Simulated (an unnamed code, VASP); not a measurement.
## One calculation of Ba5HfO2, two programs

```
Ba Hf O
1.0
     3.78322    0.00000    0.00000
     0.00000    3.78322    0.00000
     0.00000    0.00000   19.22761
Ba Hf O
5 1 2
Direct
  0.00000 0.00000 0.00756
  0.50000 0.50000 0.17648
  0.50000 0.50000 0.79025
  0.00000 0.00000 0.33852
  0.50000 0.50000 0.53332
  0.00000 0.00000 0.66067
  0.00000 0.00000 0.20969
  0.50000 0.50000 0.04352
```

Alike in both runs: functional PBE; k mesh 8 × 8 × 2; occupations gaussian, width 0.1 eV; no spin polarisation.

The unnamed code relaxed the structure, and its values are those at the end. VASP's run is a single point on that final structure, the one shown.

|  | VASP | unnamed code |
| --- | --- | --- |
| version | VASP 6.6.1 | unnamed code |
| potentials or method | VASP PAW PBE potentials, release 64 (Ba_sv, Hf_pv, O) | scalar-relativistic, plane waves, PAW |
| plane-wave cutoff (eV) | 520 | 420 |
| valence electrons in the cell | 72 | 88 |

```csv
,VASP,unnamed code,unnamed code less VASP
gap on the k mesh at the Fermi level (eV),none,none,-
pressure (GPa),0.7,0.0,-0.72
rms of the force components (eV/Å),0.070,0.000,-0.0693
```

A gap of «none» marks a metal or a gap that the smearing closes. VASP's potentials hold 72 valence electrons a cell and the unnamed code's 88, so a difference there can come from the potentials and not from the codes.

Neither program's run includes spin-orbit coupling.

Time and hardware:

|  | unnamed code | VASP |
| --- | --- | --- |
| wall time | 12 min | not given |
| run on | 1 thread | 1 core |
| processor | Intel Xeon 6975P-C (Granite Rapids) | Intel Xeon 8259CL |
| launch command | `dft run input.yaml --threads 1 --pin off --max-ram 2560MiB --backend cpu --events-out ev --progress --plain --runs-dir out` | `mpirun -np 1 vasp_std > vasp.out` |

Each run was timed once on a host shared with other jobs, which can slow it. The unnamed code's time covers its whole relaxation, of 22 steps. The unnamed code was a development build. These times show the scale of the cost.
